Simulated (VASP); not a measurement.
# KCoF3 (Pm-3m) in VASP: further runs

KCoF3 is run at these levels: LDA+U; tasks: single point.

Program: VASP 6.6.1. These are calculated values, not measurements. Logs are shortened: lines on timing, memory, paths and dates and some standing lists are left out, and cuts for length are marked.

## (1) The cell of the first run

It takes space group Pm-3m (No. 221, cubic). Conventional cell: a = 4.071 Å, b = 4.071 Å, c = 4.071 Å, α = 90.00°, β = 90.00°, γ = 90.00°. K (site symmetry m-3m) has 12 F at 2.88 Å and 8 Co at 3.53 Å within 3.8 Å. Co (site symmetry m-3m) has 6 F at 2.04 Å within 2.7 Å. F (site symmetry 4/mmm) has 2 Co at 2.04 Å within 2.7 Å.

## (2) Single point, LDA+U, collinear spin, ferromagnetic start

File INCAR:

```
  PREC = Accurate
  ENCUT = 520
  EDIFF = 1E-6
  ISMEAR = 0
  SIGMA = 0.05
  LREAL = False
  LASPH = True
  NELM = 150
  ALGO = Normal
  ISIF = 2
  LWAVE = False
  LCHARG = False
  ISPIN = 2
  MAGMOM = 0 3 0 0 0
  LORBIT = 11
  LMAXMIX = 4
  LDAU = True
  LDAUTYPE = 2
  LDAUL = -1 2 -1
  LDAUU = 0 3 0
  LDAUJ = 0 0 0
  LDAUPRINT = 1
  GGA = CA
  NBANDS = 32
```

File KPOINTS:

```
regular mesh
0
Gamma
  5 5 5
```

File POSCAR:

```
KCoF3
1.0
    4.0709990000      0.0000000000      0.0000000000
    0.0000000000      4.0709990000      0.0000000000
    0.0000000000      0.0000000000      4.0709990000
K Co F
1 1 3
Direct
    0.0000000000      0.0000000000      0.0000000000
    0.5000000000      0.5000000000      0.5000000000
    0.0000000000      0.5000000000      0.5000000000
    0.5000000000      0.0000000000      0.5000000000
    0.5000000000      0.5000000000      0.0000000000
```

Potentials or basis: VASP PAW LDA potentials, release 64 (K_sv, Co, F).

Run with:

```bash
$ cat potpaw_LDA.64/K_sv/POTCAR potpaw_LDA.64/Co/POTCAR potpaw_LDA.64/F/POTCAR > POTCAR
$ mpirun -np 1 vasp_std > vasp.out
```

OUTCAR:

```text
PREC = Accurate
   ENCUT = 520
   EDIFF = 1E-6
   ISMEAR = 0
   LREAL = False
   LASPH = True
   NELM = 150
   ISIF = 2
   ISPIN = 2
   LORBIT = 11
   GGA = CA

 ion  position               nearest neighbor table
   1  0.000  0.000  0.000-
   2  0.500  0.500  0.500-   3 2.04   4 2.04   5 2.04   5 2.04   4 2.04   3 2.04
   3  0.000  0.500  0.500-   2 2.04   2 2.04
   4  0.500  0.000  0.500-   2 2.04   2 2.04
   5  0.500  0.500  0.000-   2 2.04   2 2.04

  LATTYP: Found a simple cubic cell.
 ALAT       =     4.0709990000

  Lattice vectors:

 A1 = (   4.0709990000,   0.0000000000,   0.0000000000)
 A2 = (   0.0000000000,   4.0709990000,   0.0000000000)
 A3 = (   0.0000000000,   0.0000000000,   4.0709990000)

Analysis of symmetry for initial positions (statically):
=====================================================================
 Subroutine PRICEL returns:
 Original cell was already a primitive cell.

 Routine SETGRP: Setting up the symmetry group for a
 simple cubic supercell.

 Subroutine GETGRP returns: Found 48 space group operations
 (whereof 48 operations were pure point group operations)
 out of a pool of 48 trial point group operations.

The static configuration has the point symmetry O_h .

Analysis of symmetry for dynamics (positions and initial velocities):
=====================================================================
 Subroutine PRICEL returns:
 Original cell was already a primitive cell.

 Routine SETGRP: Setting up the symmetry group for a
 simple cubic supercell.

 Subroutine GETGRP returns: Found 48 space group operations
 (whereof 48 operations were pure point group operations)
 out of a pool of 48 trial point group operations.

The dynamic configuration has the point symmetry O_h .

Analysis of structural, dynamic, and magnetic symmetry:
=====================================================================
 Subroutine PRICEL returns:
 Original cell was already a primitive cell.

 Routine SETGRP: Setting up the symmetry group for a
 simple cubic supercell.

 Subroutine GETGRP returns: Found 48 space group operations
 (whereof 48 operations were pure point group operations)
 out of a pool of 48 trial point group operations.

The overall configuration has the point symmetry O_h .

 Subroutine INISYM returns: Found 48 space group operations
 (whereof 48 operations are pure point group operations),
 and found     1 'primitive' translations

----------------------------------------------------------------------------------------

                                     Primitive cell

  volume of cell :      67.4688

  direct lattice vectors                    reciprocal lattice vectors
     4.070999000  0.000000000  0.000000000     0.245639952  0.000000000  0.000000000
     0.000000000  4.070999000  0.000000000     0.000000000  0.245639952  0.000000000
     0.000000000  0.000000000  4.070999000     0.000000000  0.000000000  0.245639952

  length of vectors
     4.070999000  4.070999000  4.070999000     0.245639952  0.245639952  0.245639952

  position of ions in fractional coordinates (direct lattice)
     0.000000000  0.000000000  0.000000000
     0.500000000  0.500000000  0.500000000
     0.000000000  0.500000000  0.500000000
     0.500000000  0.000000000  0.500000000
     0.500000000  0.500000000  0.000000000

  ion indices of the primitive-cell ions
   primitive index   ion index
                 1           1
                 2           2
                 3           3
                 4           4
                 5           5

----------------------------------------------------------------------------------------
[... 75 lines left out ...]
     AMIX_MAG =   1.60;   BMIX_MAG =  1.00
  volume/ion in A,a.u.               =      13.49        91.06
  Fermi-wavevector in a.u.,A,eV,Ry     =   1.363731  2.577078 25.303600  1.859762
  Thomas-Fermi vector in A             =   2.490108
   LORBIT       =     11    0 simple, 1 ext, 2 COOP (PROOUT), +10 PAW based schemes
 LDA+U is selected, type is set to LDAUTYPE =  2
   angular momentum for each species LDAUL =    -1    2   -1
   U (eV)           for each species LDAUU =   0.0  3.0  0.0
   J (eV)           for each species LDAUJ =   0.0  0.0  0.0
   GGA     = CA    functional components
   LHFCALC =     F    Hartree Fock is set to
   AEXX    =    0.0000 exact exchange contribution
   IVDW    =     0    specifies the selected vdW correction
   LEPSILON=     F    determine dielectric tensor
   LRPA    =     F    only Hartree local field effects (RPA)
 spin polarized calculation
 Gauss-broadening in eV      SIGMA  =   0.05
  energy-cutoff  :      520.00
  volume of cell :       67.47
 maximum number of plane-waves:      1839
 NGX is ok and might be reduce to    30

atom =   2  type =  2  l = 2

 onsite density matrix

spin component  1

  0.9696  0.0000  0.0000  0.0000  0.0000
  0.0000  0.9696  0.0000 -0.0000 -0.0000
  0.0000  0.0000  1.0154  0.0000 -0.0000
  0.0000 -0.0000  0.0000  0.9696  0.0000
  0.0000 -0.0000 -0.0000  0.0000  1.0154

spin component  2

  0.6633 -0.0000 -0.0000 -0.0000 -0.0000
 -0.0000  0.6633 -0.0000 -0.0000  0.0000
 -0.0000 -0.0000  0.1142 -0.0000  0.0000
 -0.0000 -0.0000 -0.0000  0.6633  0.0000
 -0.0000  0.0000  0.0000  0.0000  0.1142

 occupancies and eigenvectors

  o =  0.1142  v =  0.0000  0.0000  0.0000  0.0000  0.0000  0.0000 -0.0000 -0.4241  0.0000  0.9056      0.0000  0.0000  0.0000  0.0000  0.0000  0.0000  0.0000  0.0000  0.0000  0.0000
  o =  0.1142  v =  0.0000  0.0000  0.0000  0.0000  0.0000  0.0000 -0.0000 -0.9056 -0.0000 -0.4241      0.0000  0.0000  0.0000  0.0000  0.0000  0.0000  0.0000  0.0000  0.0000  0.0000
  o =  0.6633  v =  0.0000  0.0000  0.0000  0.0000  0.0000  0.0000 -0.0005 -0.0000  1.0000 -0.0000      0.0000  0.0000  0.0000  0.0000  0.0000  0.0000  0.0000  0.0000  0.0000  0.0000
  o =  0.6633  v =  0.0000  0.0000  0.0000  0.0000  0.0000  0.0000 -1.0000  0.0000 -0.0005 -0.0000      0.0000  0.0000  0.0000  0.0000  0.0000  0.0000  0.0000  0.0000  0.0000  0.0000
  o =  0.6633  v =  0.0000  0.0000  0.0000  0.0000  0.0000  1.0000  0.0000  0.0000  0.0000  0.0000      0.0000  0.0000  0.0000  0.0000  0.0000  0.0000  0.0000  0.0000  0.0000  0.0000
  o =  0.9696  v =  1.0000  0.0000  0.0000  0.0000  0.0000  0.0000  0.0000  0.0000  0.0000  0.0000      0.0000  0.0000  0.0000  0.0000  0.0000  0.0000  0.0000  0.0000  0.0000  0.0000
  o =  0.9696  v =  0.0000 -0.0295  0.0000 -0.9996  0.0000  0.0000  0.0000  0.0000  0.0000  0.0000      0.0000  0.0000  0.0000  0.0000  0.0000  0.0000  0.0000  0.0000  0.0000  0.0000
  o =  0.9696  v =  0.0000  0.9996 -0.0000 -0.0295 -0.0000  0.0000  0.0000  0.0000  0.0000  0.0000      0.0000  0.0000  0.0000  0.0000  0.0000  0.0000  0.0000  0.0000  0.0000  0.0000
  o =  1.0154  v =  0.0000 -0.0000 -0.0457 -0.0000 -0.9990  0.0000  0.0000  0.0000  0.0000  0.0000      0.0000  0.0000  0.0000  0.0000  0.0000  0.0000  0.0000  0.0000  0.0000  0.0000
  o =  1.0154  v =  0.0000  0.0000  0.9990  0.0000 -0.0457  0.0000  0.0000  0.0000  0.0000  0.0000      0.0000  0.0000  0.0000  0.0000  0.0000  0.0000  0.0000  0.0000  0.0000  0.0000

 number of electron      38.9999965 magnetization       3.0000652

 Free energy of the ion-electron system (eV)
  ---------------------------------------------------
  ext. energy  EPLUGINS =         0.00000000
  ---------------------------------------------------
  free energy    TOTEN  =       -25.42686967 eV

  energy without entropy =      -25.41340271  energy(sigma->0) =      -25.42013619

 E-fermi :   1.6186     XC(G=0): -10.5184

 val. band max:        1.6167382218   @ k =   0.4000   0.2000   0.0000
 cond. band min:       1.6226629898   @ k =   0.4000   0.4000   0.2000
 fundamental gap:      0.0059247680
 Fermi energy:         1.6185880471

 spin component 1

 k-point     1 :       0.0000    0.0000    0.0000
  band No.  band energies     occupation
      1     -26.7720      1.00000
      2     -21.3851      1.00000
      3     -20.8442      1.00000
      4     -20.8442      1.00000
      5     -10.5020      1.00000
      6     -10.5020      1.00000
[... 329 lines left out ...]
     30      13.4303      0.00000
     31      13.4303      0.00000
 Fermi energy:         1.6185880471

 spin component 2

 k-point     1 :       0.0000    0.0000    0.0000
  band No.  band energies     occupation
      1     -26.7719      1.00000
      2     -21.2287      1.00000
      3     -20.6263      1.00000
      4     -20.6263      1.00000
      5     -10.5014      1.00000
      6     -10.5014      1.00000
[... 329 lines left out ...]
     30      13.5149      0.00000
     31      13.5149      0.00000
 [bands above 31 left out]

------------------------ aborting loop because EDIFF is reached ----------------------------------------

  FORCE on cell =-STRESS in cart. coord.  units (eV):
  Direction    XX          YY          ZZ          XY          YZ          ZX
  --------------------------------------------------------------------------------------
  -------------------------------------------------------------------------------------
  Total       -3.2271886     -3.2271886     -3.2271886      0.0000000     -0.0000000      0.0000000
  in kB      -76.6358445    -76.6358445    -76.6358445      0.0000000     -0.0000000      0.0000000
  external PRESSURE =     -76.6358445 kB  Pullay stress =       0.0000000 kB

 VOLUME and BASIS-vectors are now :
 -----------------------------------------------------------------------------
  energy-cutoff  :      520.00
  volume of cell :       67.47
      direct lattice vectors                 reciprocal lattice vectors
     4.070999000  0.000000000  0.000000000     0.245639952  0.000000000  0.000000000
     0.000000000  4.070999000  0.000000000     0.000000000  0.245639952  0.000000000
     0.000000000  0.000000000  4.070999000     0.000000000  0.000000000  0.245639952

 POSITION                                       TOTAL-FORCE (eV/Angst)
 -----------------------------------------------------------------------------------
      0.00000      0.00000      0.00000         0.000000      0.000000      0.000000
      2.03550      2.03550      2.03550         0.000000      0.000000      0.000000
      0.00000      2.03550      2.03550         0.000000      0.000000      0.000000
      2.03550      0.00000      2.03550         0.000000      0.000000      0.000000
      2.03550      2.03550      0.00000         0.000000      0.000000      0.000000
 -----------------------------------------------------------------------------------
    total drift:                                0.000000      0.000000     -0.000000

  FREE ENERGIE OF THE ION-ELECTRON SYSTEM (eV)
  ---------------------------------------------------
  free  energy   TOTEN  =       -25.4268696688 eV

  energy  without entropy=      -25.4134027096  energy(sigma->0) =      -25.42013619

 total charge

# of ion       s       p       d       tot
------------------------------------------
    1        1.951   5.562   0.023   7.536
    2        0.265   0.343   7.134   7.743
    3        1.722   4.333   0.000   6.055
    4        1.722   4.333   0.000   6.055
    5        1.722   4.333   0.000   6.055
--------------------------------------------------
tot          7.383  18.904   7.157  33.444

 magnetization (x)

# of ion       s       p       d       tot
------------------------------------------
    1       -0.000  -0.000  -0.000  -0.001
    2        0.014   0.015   2.720   2.749
    3        0.005   0.073   0.000   0.078
    4        0.005   0.073   0.000   0.078
    5        0.005   0.073   0.000   0.078
--------------------------------------------------
tot          0.031   0.233   2.720   2.983
```

Wall time 49 s (1 thread of Intel Xeon 8481C, shared host); peak memory 0.18 GiB.

What came out:

* Free energy: -25.4269 eV
* Pressure: -7.7 GPa
* Band gap on the k mesh: zero (filled and empty bands overlap)
* Net moment: 3.00 μB per cell
* Site moments: K -0.00; Co +2.75; F +0.08 μB
* Valence electrons inside the program's atomic spheres: K 7.54; Co 7.74; F 6.05

Levels at points of the mesh, in eV from the Fermi level:
Spin up:
| k point | band 18 | band 19 | band 20 | band 21 | band 22 | band 23 | band 24 | band 25 |
| --- | --- | --- | --- | --- | --- | --- | --- | --- |
| (0.00, 0.00, 0.00) | -3.74 | -3.58 | -3.58 | -3.58 | 2.85 | 6.63 | 6.63 | 8.70 |
Spin down:
| k point | band 16 | band 17 | band 18 | band 19 | band 20 | band 21 | band 22 | band 23 |
| --- | --- | --- | --- | --- | --- | --- | --- | --- |
| (0.00, 0.00, 0.00) | -3.59 | -0.61 | -0.61 | -0.61 | 1.90 | 1.90 | 3.10 | 6.65 |

Eigenvalues of the final occupation matrices:
```
    site  spin  trace               eigenvalues
site 2 d     1   4.94  0.97 0.97 0.97 1.02 1.02
site 2 d     2   2.22  0.11 0.11 0.66 0.66 0.66
```

Caveat: the cell stands under tension; a cell with one magnetic atom can't hold antiferromagnetic order, which such compounds often take. The state reached can hang on the start; a lower one may exist.

## (3) Single point, LDA+U, collinear spin, ferromagnetic start

Changes to INCAR since step 2:

```diff
@@ -8,3 +8,3 @@
   NELM = 150
-  ALGO = Normal
+  ALGO = Fast
   ISIF = 2
```

KPOINTS is that of step 2.

POSCAR is that of step 2.

Potentials or basis: VASP PAW LDA potentials, release 64 (K_sv, Co, F).

Run with:

```bash
$ cat potpaw_LDA.64/K_sv/POTCAR potpaw_LDA.64/Co/POTCAR potpaw_LDA.64/F/POTCAR > POTCAR
$ mpirun -np 1 vasp_std > vasp.out
```

Wall time 72 s (1 thread of Oxide Virtual Turin-like, shared host); peak memory 0.14 GiB.

Results (log left out):

| Item | Value |
| --- | --- |
| Free energy | -25.4269 eV |
| Pressure | -7.6 GPa |
| Band gap on the k mesh | zero (filled and empty bands overlap) |
| Net moment | 3.00 μB per cell |
| Site moments | K -0.00; Co +2.75; F +0.08 μB |
| Valence electrons inside the program's atomic spheres | K 7.54; Co 7.74; F 6.05 |

Levels at points of the mesh, in eV from the Fermi level:
Spin up:
| k point | band 17 | band 18 | band 19 | band 20 | band 21 | band 22 | band 23 | band 24 | band 25 | band 26 |
| --- | --- | --- | --- | --- | --- | --- | --- | --- | --- | --- |
| (0.00, 0.00, 0.00) | -3.74 | -3.74 | -3.58 | -3.58 | -3.58 | 2.85 | 6.63 | 6.63 | 8.70 | 9.13 |
Spin down:
| k point | band 16 | band 17 | band 18 | band 19 | band 20 | band 21 | band 22 | band 23 |
| --- | --- | --- | --- | --- | --- | --- | --- | --- |
| (0.00, 0.00, 0.00) | -3.59 | -0.61 | -0.61 | -0.61 | 1.90 | 1.90 | 3.10 | 6.65 |

Eigenvalues of the final occupation matrices:
| site | spin | trace | eigenvalues |
| --- | --- | --- | --- |
| site 2 d | 1 | 4.94 | 0.97 0.97 0.97 1.02 1.02 |
| site 2 d | 2 | 2.22 | 0.11 0.11 0.66 0.66 0.66 |

Caveat: the cell stands under tension; a cell with one magnetic atom can't hold antiferromagnetic order, which such compounds often take.
